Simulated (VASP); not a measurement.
Write the native input for VASP 6.6.1 that does the following.

| Item | Value |
| --- | --- |
| Task | single point |
| Functional | r2SCAN |
| Potentials or basis | VASP PAW PBE potentials, release 64 (Mn_pv, O) |
| Cutoff | 520 eV |
| k mesh | 13 × 13 × 13 |
| Occupations | fermi-dirac, width 0.1 eV |
| Spin | no spin polarisation |
| Dipole correction | no |
| Further INCAR settings | ALGO = Normal; EDIFF = 1e-06; NBANDS = 20 |

The system is MnO2 (fluorite type).

```
Mn O
1.0
     0.00000    2.34029    2.34029
     2.34029    0.00000    2.34029
     2.34029    2.34029    0.00000
Mn O
1 2
Direct
  0.00000 0.00000 0.00000
  0.25000 0.25000 0.25000
  0.75000 0.75000 0.75000
```

One way to write it, as run:

POSCAR

```
MnO2
1.0
    0.0000000000      2.3402932454      2.3402932454
    2.3402932454      0.0000000000      2.3402932454
    2.3402932454      2.3402932454      0.0000000000
Mn O
1 2
Direct
    0.0000000000      0.0000000000      0.0000000000
    0.2500000000      0.2500000000      0.2500000000
    0.7500000000      0.7500000000      0.7500000000
```

INCAR.step1

```
SYSTEM = MnO2
PREC = Accurate ; ENCUT = 520
ISMEAR = -1 ; SIGMA = 0.1
LREAL = .False. ; LASPH = .True.
NELM = 100 ; NBANDS = 20
GGA = PE ; ALGO = Normal
EDIFF = 1E-4 ; LWAVE = .True.
LCHARG = .False.
```

INCAR.step2

```
SYSTEM = MnO2
PREC = Accurate ; ENCUT = 520
EDIFF = 1E-6 ; ISMEAR = -1
SIGMA = 0.1 ; LREAL = .False.
LASPH = .True. ; NELM = 100
ALGO = Normal ; ISIF = 2
LWAVE = .False. ; LCHARG = .True.
METAGGA = R2SCAN ; LMIXTAU = .True.
LELF = .True. ; LVHAR = .True.
NBANDS = 20 ; ISTART = 1
```

KPOINTS

```
Automatic mesh
0
Gamma
  13 13 13
  0 0 0
```

Potentials or basis: VASP PAW PBE potentials, release 64 (Mn_pv, O).

Command:

```bash
$ cat potpaw_PBE.64/Mn_pv/POTCAR potpaw_PBE.64/O/POTCAR > POTCAR
$ cp INCAR.step1 INCAR
$ mpirun -np 1 vasp_std > vasp.out
$ cp INCAR.step2 INCAR
$ mpirun -np 1 vasp_std > vasp.out
```

It gave:

| Quantity | Value |
| --- | --- |
| Pressure | -16.4 GPa |
| Band gap on the k mesh | zero (an odd number of electrons rules out a gap without spin polarisation) |

Caveat: the cell stands under tension; the PAW data sets were made with another functional, which shifts forces and pressure a little; an odd number of electrons without spin polarisation forces a metal; a magnetic or distorted state may lie lower; the run has no spin polarisation; semilocal functionals often make such compounds metallic where correlation or magnetic order opens a gap, which also shifts bond lengths.

Wall time 6.4 min on 1 thread of Intel Xeon 8259CL, with other jobs on the host, peak memory 0.19 GiB.
